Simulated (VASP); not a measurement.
# PrMgH (P-6m2) in VASP: a series of runs

PrMgH is run at these levels: PBE; tasks: single point, relaxation of cell and atoms.

All numbers are computed with VASP 6.6.1; they aren't measurements. Logs are shortened: lines on timing, memory, paths and dates and some standing lists are left out, and cuts for length are marked.

## (1) The cell of the first run

Symmetry: P-6m2, No. 187, hexagonal system. The conventional cell has a = 3.631 Å, b = 3.631 Å, c = 5.438 Å, α = 90.00°, β = 90.00°, γ = 120.00°. Pr (site symmetry -6m2) has 6 Mg at 3.43 Å and 6 H at 3.43 Å and 6 Pr at 3.63 Å within 4.5 Å. Mg (site symmetry -6m2) has 3 H at 2.10 Å within 2.8 Å. Within 2.8 Å of H (site symmetry -6m2) lie 3 Mg at 2.10 Å.

## (2) Single point, PBE

Contents of INCAR:

```
SYSTEM = PrMgH
PREC = Accurate
ENCUT = 520
EDIFF = 1E-6
ISMEAR = 0
SIGMA = 0.1
LREAL = .False.
LASPH = .True.
NELM = 80
ALGO = Normal
ISIF = 2
LWAVE = .False.
LCHARG = .False.
GGA = PE
NBANDS = 15
```

Contents of KPOINTS:

```
regular mesh
0
Gamma
  12 12 12
  0 0 0
```

Contents of POSCAR:

```
PrMgH
1.0
    3.6310063553      0.0000000000      0.0000000000
   -1.8155031777      3.1445437450      0.0000000000
    0.0000000000      0.0000000000      5.4383925145
Pr Mg H
1 1 1
Direct
    0.0000000000      0.0000000000      0.0000000000
    0.6666666667      0.3333333333      0.5000000000
    0.3333333333      0.6666666667      0.5000000000
```

Potentials or basis: VASP PAW PBE potentials, release 64 (Pr, Mg, H).

Command:

```sh
$ cat potpaw_PBE.64/Pr/POTCAR potpaw_PBE.64/Mg/POTCAR potpaw_PBE.64/H/POTCAR > POTCAR
$ mpirun -np 1 vasp_std > vasp.out
```

OUTCAR:

```text
SYSTEM = PrMgH
   PREC = Accurate
   ENCUT = 520
   EDIFF = 1E-6
   ISMEAR = 0
   LREAL = .False.
   LASPH = .True.
   NELM = 80
   ISIF = 2
   GGA = PE

 ion  position               nearest neighbor table
   1  0.000  0.000  0.000-   2 3.43   2 3.43   2 3.43   2 3.43   2 3.43   2 3.43
   2  0.667  0.333  0.500-   3 2.10   3 2.10   3 2.10   1 3.43   1 3.43   1 3.43   1 3.43   1 3.43
                             1 3.43
   3  0.333  0.667  0.500-   2 2.10   2 2.10   2 2.10

  LATTYP: Found a hexagonal cell.
 ALAT       =     3.6310063553
 C/A-ratio  =     1.4977645265

  Lattice vectors:

 A1 = (   3.6310063553,   0.0000000000,   0.0000000000)
 A2 = (  -1.8155031777,   3.1445437450,   0.0000000000)
 A3 = (   0.0000000000,   0.0000000000,   5.4383925145)

Analysis of symmetry for initial positions (statically):
=====================================================================
 Subroutine PRICEL returns:
 Original cell was already a primitive cell.

 Routine SETGRP: Setting up the symmetry group for a
 hexagonal supercell.

 Subroutine GETGRP returns: Found 12 space group operations
 (whereof 12 operations were pure point group operations)
 out of a pool of 24 trial point group operations.

The static configuration has the point symmetry D_3h.

Analysis of symmetry for dynamics (positions and initial velocities):
=====================================================================
 Subroutine PRICEL returns:
 Original cell was already a primitive cell.

 Routine SETGRP: Setting up the symmetry group for a
 hexagonal supercell.

 Subroutine GETGRP returns: Found 12 space group operations
 (whereof 12 operations were pure point group operations)
 out of a pool of 24 trial point group operations.

The dynamic configuration has the point symmetry D_3h.

 Subroutine INISYM returns: Found 12 space group operations
 (whereof 12 operations are pure point group operations),
 and found     1 'primitive' translations

----------------------------------------------------------------------------------------

                                     Primitive cell

  volume of cell :      62.0948

  direct lattice vectors                    reciprocal lattice vectors
     3.631006355  0.000000000  0.000000000     0.275405742  0.159005579  0.000000000
    -1.815503178  3.144543745  0.000000000     0.000000000  0.318011159  0.000000000
     0.000000000  0.000000000  5.438392515     0.000000000  0.000000000  0.183877864

  length of vectors
     3.631006355  3.631006355  5.438392515     0.318011159  0.318011159  0.183877864

  position of ions in fractional coordinates (direct lattice)
     0.000000000  0.000000000  0.000000000
     0.666666667  0.333333333  0.500000000
     0.333333333  0.666666667  0.500000000

  ion indices of the primitive-cell ions
   primitive index   ion index
                 1           1
                 2           2
                 3           3

----------------------------------------------------------------------------------------

 KPOINTS: regular mesh

Automatic generation of k-mesh.
 Grid dimensions read from file:
 generate k-points for:   12   12   12

 Generating k-lattice:

  Cartesian coordinates                     Fractional coordinates (reciprocal lattice)
     0.022950479  0.013250465  0.000000000     0.083333333  0.000000000  0.000000000
     0.000000000  0.026500930  0.000000000     0.000000000  0.083333333  0.000000000
     0.000000000  0.000000000  0.015323155     0.000000000  0.000000000  0.083333333

  Length of vectors
     0.026500930  0.026500930  0.015323155

  Shift w.r.t. Gamma in fractional coordinates (k-lattice)
     0.000000000  0.000000000  0.000000000

 Subroutine IBZKPT returns following result:
 ===========================================

 Found    133 irreducible k-points:

 Following reciprocal coordinates:
            Coordinates               Weight
  0.000000  0.000000  0.000000      1.000000
  0.083333  0.000000  0.000000      6.000000
  0.166667  0.000000  0.000000      6.000000
  0.250000  0.000000  0.000000      6.000000
  0.333333  0.000000  0.000000      6.000000
  0.416667  0.000000  0.000000      6.000000
[... 16 lines left out ...]
  0.250000  0.000000  0.083333     12.000000
  0.333333  0.000000  0.083333     12.000000
 [... further k-points ...]
   k-points           NKPTS =    133   k-points in BZ     NKDIM =    133   number of bands    NBANDS=     15
   number of dos      NEDOS =    301   number of ions     NIONS =      3
   total plane-waves  NPLWV =  31360
   dimension x,y,z NGX =    28 NGY =   28 NGZ =   40
   dimension x,y,z NGXF=    56 NGYF=   56 NGZF=   80
   ions per type =               1   1   1
   NGX,Y,Z   is equivalent  to a cutoff of  12.82, 12.82, 12.23 a.u.
   NGXF,Y,Z  is equivalent  to a cutoff of  25.64, 25.64, 24.46 a.u.
 SYSTEM =  PrMgH
   PREC   = accura    normal or accurate (medium, high low for compatibility)
   ISTART =      0    job   : 0-new  1-cont  2-samecut
   ICHARG =      2    charge: 1-file 2-atom 10-const
   ISPIN  =      1    spin polarized calculation?
   LNONCOLLINEAR =      F non collinear calculations
   LSORBIT =      F    spin-orbit coupling
   LASPH  =      T    aspherical Exc in radial PAW
   ENCUT  =  520.0 eV  38.22 Ry    6.18 a.u.   6.75  6.75 10.11*2*pi/ulx,y,z
   NELM   =     80;   NELMIN=  2; NELMDL= -5     # of ELM steps
   EDIFF  = 0.1E-05   stopping-criterion for ELM
   LREAL  =      F    real-space projection
   EDIFFG = 0.1E-04   stopping-criterion for IOM
   NSW    =      0    number of steps for IOM
   IBRION =     -1    ionic relax: 0-MD 1-quasi-New 2-CG
   NFREE  =      0    steps in history (QN), initial steepest desc. (CG)
   ISIF   =      2    stress and relaxation
   ISYM   =      2    0-nonsym 1-usesym 2-fastsym
   POTIM  = 0.5000    time-step for ionic-motion
   TEBEG  =    0.0;   TEEND  =   0.0 temperature during run
   PSTRESS=    0.0 pullay stress
   NELECT =      16.0000    total number of electrons
   NUPDOWN=      -1.0000    fix difference up-down
   EMIN   =  10.00;   EMAX   =-10.00  energy-range for DOS
[... 5 lines left out ...]
     AMIX     =   0.40;   BMIX     =  1.00
     AMIX_MAG =   1.60;   BMIX_MAG =  1.00
  volume/ion in A,a.u.               =      20.70       139.68
  Fermi-wavevector in a.u.,A,eV,Ry     =   1.041749  1.968620 14.765600  1.085241
  Thomas-Fermi vector in A             =   2.176384
   LORBIT       =      0    0 simple, 1 ext, 2 COOP (PROOUT), +10 PAW based schemes
   GGA     = PE    functional components
   LHFCALC =     F    Hartree Fock is set to
   AEXX    =    0.0000 exact exchange contribution
   IVDW    =     0    specifies the selected vdW correction
   LEPSILON=     F    determine dielectric tensor
   LRPA    =     F    only Hartree local field effects (RPA)
 non-spin polarized calculation
 Gauss-broadening in eV      SIGMA  =   0.10
  energy-cutoff  :      520.00
  volume of cell :       62.09
 maximum number of plane-waves:      1695
 NGX is ok and might be reduce to    28
   NGX = 13   NGY = 13   NGZ = 21

 number of electron      15.9999999 magnetization

 Free energy of the ion-electron system (eV)
  ---------------------------------------------------
  ext. energy  EPLUGINS =         0.00000000
  ---------------------------------------------------
  free energy    TOTEN  =        -9.06197452 eV

  energy without entropy =       -8.99114725  energy(sigma->0) =       -9.02656088

 E-fermi :   4.3622     XC(G=0):  -9.3281

 val. band max:        4.3621465457   @ k =   0.4167   0.0000   0.0000
 cond. band min:       4.3651315596   @ k =   0.3333   0.0000   0.5000
 fundamental gap:      0.0029850139
 Fermi energy:         4.3621560480

 k-point     1 :       0.0000    0.0000    0.0000
  band No.  band energies     occupation
      1     -31.5338      2.00000
      2     -13.7030      2.00000
      3     -13.0239      2.00000
      4     -13.0239      2.00000
      5      -2.6626      2.00000
      6       2.8262      2.00000
      7       4.2175      1.95917
      8       4.2288      1.94063
      9       4.4979      0.05485
     10       4.4979      0.05482
     11       4.6972      0.00000
     12       4.6972      0.00000
     13       4.9348      0.00000
     14       5.2796      0.00000
     15       6.3150      0.00000

 k-point     2 :       0.0833    0.0000    0.0000
  band No.  band energies     occupation
      1     -31.5261      2.00000
      2     -13.6913      2.00000
      3     -13.0991      2.00000
      4     -13.0402      2.00000
      5      -2.5612      2.00000
      6       3.0095      2.00000
      7       4.1973      1.98023
      8       4.2111      1.96733
      9       4.4905      0.06954
     10       4.5067      0.04100
     11       4.6927      0.00000
     12       4.6956      0.00000
     13       4.8824      0.00000
     14       5.1838      0.00000
     15       6.0227      0.00000

 k-point     3 :       0.1667    0.0000    0.0000
  band No.  band energies     occupation
      1     -31.5049      2.00000
      2     -13.6591      2.00000
      3     -13.2988      2.00000
      4     -13.0845      2.00000
      5      -2.2683      2.00000
      6       3.4484      2.00000
      7       4.1241      1.99924
      8       4.1752      1.99181
      9       4.4694      0.12939
     10       4.5314      0.01666
     11       4.6772      0.00001
     12       4.6936      0.00000
     13       4.7907      0.00000
     14       4.9646      0.00000
     15       5.5005      0.00000

 k-point     4 :       0.2500    0.0000    0.0000
  band No.  band energies     occupation
      1     -31.4759      2.00000
      2     -13.6147      2.00000
      3     -13.5591      2.00000
      4     -13.1441      2.00000
      5      -1.8140      2.00000
      6       3.5815      2.00000
      7       3.9723      2.00000
      8       4.3251      1.39975
      9       4.4366      0.29238
     10       4.5679      0.00362
     11       4.6446      0.00007
     12       4.6881      0.00000
     13       4.7299      0.00000
     14       4.7602      0.00000
     15       5.0191      0.00000
[... 307 lines left out ...]
 k-point    22 :       0.1667    0.0000    0.0833
  band No.  band energies     occupation
      1     -31.5049      2.00000
      2     -13.6610      2.00000
      3     -13.2986      2.00000
      4     -13.0845      2.00000
      5      -2.2398      2.00000
      6       3.3383      2.00000
      7       4.1460      1.99776
      8       4.1854      1.98756
      9       4.4671      0.13766
     10       4.5309      0.01699
     11       4.6757      0.00001
     12       4.6782      0.00001
     13       4.7910      0.00000
     14       4.9920      0.00000
     15       5.5342      0.00000

 k-point    23 :       0.2500    0.0000    0.0833
  band No.  band energies     occupation
      1     -31.4759      2.00000
      2     -13.6163      2.00000
      3     -13.5589      2.00000
      4     -13.1441      2.00000
      5      -1.7930      2.00000
      6       3.4980      2.00000
      7       4.0106      2.00000
      8       4.3235      1.41542
      9       4.4308      0.33139
     10       4.5674      0.00370
     11       4.6452      0.00006
     12       4.6458      0.00006
     13       4.7307      0.00000
     14       4.8214      0.00000
     15       5.0557      0.00000

 k-point    24 :       0.3333    0.0000    0.0833
  band No.  band energies     occupation
      1     -31.4465      2.00000
      2     -13.8066      2.00000
      3     -13.5710      2.00000
      4     -13.2027      2.00000
      5      -1.2394      2.00000
      6       3.1290      2.00000
      7       3.8238      2.00000
      8       4.3481      1.15705
      9       4.4417      0.26077
     10       4.5534      0.00685
     11       4.6053      0.00059
     12       4.6078      0.00051
     13       4.6460      0.00006
     14       4.7051      0.00000
     15       4.7754      0.00000

 [... further k-points ...]

------------------------ aborting loop because EDIFF is reached ----------------------------------------

  FORCE on cell =-STRESS in cart. coord.  units (eV):
  Direction    XX          YY          ZZ          XY          YZ          ZX
  --------------------------------------------------------------------------------------
  -------------------------------------------------------------------------------------
  Total       -1.7354284     -1.7354284     -0.8036512      0.0000000      0.0000000      0.0000000
  in kB      -44.7777315    -44.7777315    -20.7359034      0.0000000      0.0000000      0.0000000
  external PRESSURE =     -36.7637888 kB  Pullay stress =       0.0000000 kB

 VOLUME and BASIS-vectors are now :
 -----------------------------------------------------------------------------
  energy-cutoff  :      520.00
  volume of cell :       62.09
      direct lattice vectors                 reciprocal lattice vectors
     3.631006355  0.000000000  0.000000000     0.275405742  0.159005579  0.000000000
    -1.815503178  3.144543745  0.000000000     0.000000000  0.318011159  0.000000000
     0.000000000  0.000000000  5.438392515     0.000000000  0.000000000  0.183877864

 POSITION                                       TOTAL-FORCE (eV/Angst)
 -----------------------------------------------------------------------------------
      0.00000      0.00000      0.00000         0.000000     -0.000000      0.000000
      1.81550      1.04818      2.71920        -0.000000      0.000000      0.000000
     -0.00000      2.09636      2.71920        -0.000000     -0.000000      0.000000
 -----------------------------------------------------------------------------------
    total drift:                                0.000000     -0.000000      0.000000

  FREE ENERGIE OF THE ION-ELECTRON SYSTEM (eV)
  ---------------------------------------------------
  free  energy   TOTEN  =        -9.0619745153 eV

  energy  without entropy=       -8.9911472457  energy(sigma->0) =       -9.02656088
```

It took 2.3 min on 1 thread of Intel Xeon 6975P-C (Granite Rapids), shared host; peak memory 0.34 GiB.

What came out:

| Property | Result |
| --- | --- |
| Free energy | -9.0620 eV |
| Pressure | -3.7 GPa |
| Band gap on the k mesh | zero (band 8 reaches 4.52 eV, above the bottom of band 9 at 4.24 eV) |

Stress tensor (GPa, compression positive):
```
-4.48  0.00  0.00
 0.00 -4.48  0.00
 0.00  0.00 -2.07
```

Levels at points of the mesh, in eV from the Fermi level:
```csv
k point,band 6,band 7,band 8,band 9,band 10,band 11
"(0.00, 0.00, 0.00)",-1.54,-0.14,-0.13,0.14,0.14,0.34
"(0.50, 0.00, 0.00)",-2.06,-0.83,-0.43,-0.01,0.18,0.21
"(0.00, 0.00, 0.50)",-2.85,-0.12,-0.03,0.13,0.13,0.35
"(0.50, 0.00, 0.50)",-1.41,-1.17,0.01,0.12,0.21,0.26
```

Caveat: spin-orbit coupling is left out, which moves the levels of the heavy elements; without U or exact exchange the f levels are misplaced, which can close gaps and shift moments and volumes.

## (3) Relaxation of cell and atoms, PBE

This run uses another cell than the first one, of 20.46 Å³/atom, 0.988 times its volume.

Contents of INCAR:

```
ALGO = Normal ; EDIFF = 1E-6
EDIFFG = -0.01 ; ENCUT = 600
GGA = PE ; IBRION = 2
ISIF = 3 ; ISMEAR = 0
LASPH = T ; LCHARG = F
LREAL = F ; LWAVE = F
NELM = 60 ; NSW = 100
PREC = Accurate ; SIGMA = 0.1
```

Contents of KPOINTS:

```
k-points
0
Gamma
  12 12 12
```

Contents of POSCAR:

```
PrMgH
1.0
    4.0531491000      0.0000000000      0.0000000000
   -2.0265745500      3.5101300900      0.0000000000
    0.0000000000      0.0000000000      4.3140912100
Pr Mg H
1 1 1
Direct
    0.0000000000      0.0000000000      0.0000000000
    0.6666666700      0.3333333300      0.5000000000
    0.3333333300      0.6666666700      0.5000000000
```

Potentials or basis: VASP PAW PBE potentials, release 64 (Pr, Mg, H).

Command:

```sh
$ cat potpaw_PBE.64/Pr/POTCAR potpaw_PBE.64/Mg/POTCAR potpaw_PBE.64/H/POTCAR > POTCAR
$ mpirun -np 1 vasp_std > vasp.out
```

Wall time 81 min (1 thread of Intel Xeon 6975P-C (Granite Rapids), shared host); peak memory 0.44 GiB.

Results (log left out):

| Property | Result |
| --- | --- |
| Free energy | -9.2151 eV |
| Relaxed volume | 17.68 Å³/atom |
| Relaxed cell | a = 3.276 Å, b = 3.276 Å, c = 5.706 Å, α = 90.00°, β = 90.00°, γ = 120.00° |
| Space group after relaxing (to 0.05 Å) | P-6m2 (No. 187) |
| Energy gained by relaxing | 144.5 meV/atom |
| Ionic steps | 24 |
| Pressure after relaxing | 0.1 GPa |
| Band gap on the k mesh | zero (band 8 reaches 5.47 eV, above the bottom of band 9 at 5.27 eV) |

The path:
```tsv
step	energy change (eV)	largest force (eV/Å)	pressure (GPa)	volume (Å³)
1	0.0000	0.0000	7.29	61.38
2	0.0726	0.0000	63.99	70.00
3	1.4791	0.0000	-9.79	100.38
4	0.8539	0.0000	-4.08	94.95
5	0.7923	0.0000	-2.42	91.56
6	0.3081	0.0000	-7.90	80.32
7	0.2148	0.0000	2.73	75.05
8	0.2846	0.0000	1.13	76.50
9	0.2974	0.0000	1.49	77.59
10	0.3525	0.0000	0.93	78.95
11	0.3570	0.0000	1.56	79.63
12	0.3999	0.0000	0.66	80.61
13	0.4109	0.0000	-12.64	83.47
14	0.4545	0.0000	-1.13	81.19
15	0.4160	0.0000	-0.56	80.45
16	0.3207	0.0000	-6.86	78.21
17	0.1394	0.0000	-1.12	73.69
18	-0.2109	0.0000	-4.40	64.53
19	-0.1874	0.0000	7.18	46.37
20	-0.3933	0.0000	-2.26	57.88
21	-0.4328	0.0000	-0.27	53.98
22	-0.4338	0.0000	-0.27	53.30
23	-0.4251	0.0000	1.34	51.63
24	-0.4335	0.0000	0.07	53.04
```

Final structure:
```
Pr Mg H
1.0
     3.27595    0.00000    0.00000
    -1.63797    2.83705    0.00000
     0.00000    0.00000    5.70646
Pr Mg H
1 1 1
Direct
  0.00000 0.00000 0.00000
  0.66667 0.33333 0.50000
  0.33333 0.66667 0.50000
```

Levels at points of the mesh, in eV from the Fermi level:
```csv
k point,band 5,band 6,band 7,band 8,band 9,band 10,band 11,band 12
"(0.00, 0.00, 0.00)",-7.96,-1.52,-0.29,-0.15,0.23,0.23,0.48,0.48
"(0.50, 0.00, 0.00)",-5.33,-1.90,-1.28,-0.80,-0.02,0.21,0.21,0.38
"(0.00, 0.00, 0.50)",-7.45,-2.80,-0.31,-0.25,-0.02,0.23,0.23,0.48
"(0.50, 0.00, 0.50)",-5.49,-1.50,-1.43,0.01,0.04,0.21,0.42,0.43
```

Caveat: spin-orbit coupling is left out, which moves the levels of the heavy elements; without U or exact exchange the f levels are misplaced, which can close gaps and shift moments and volumes. Spin polarisation is off, so any magnetic state and its effect on volume and gap are missing.
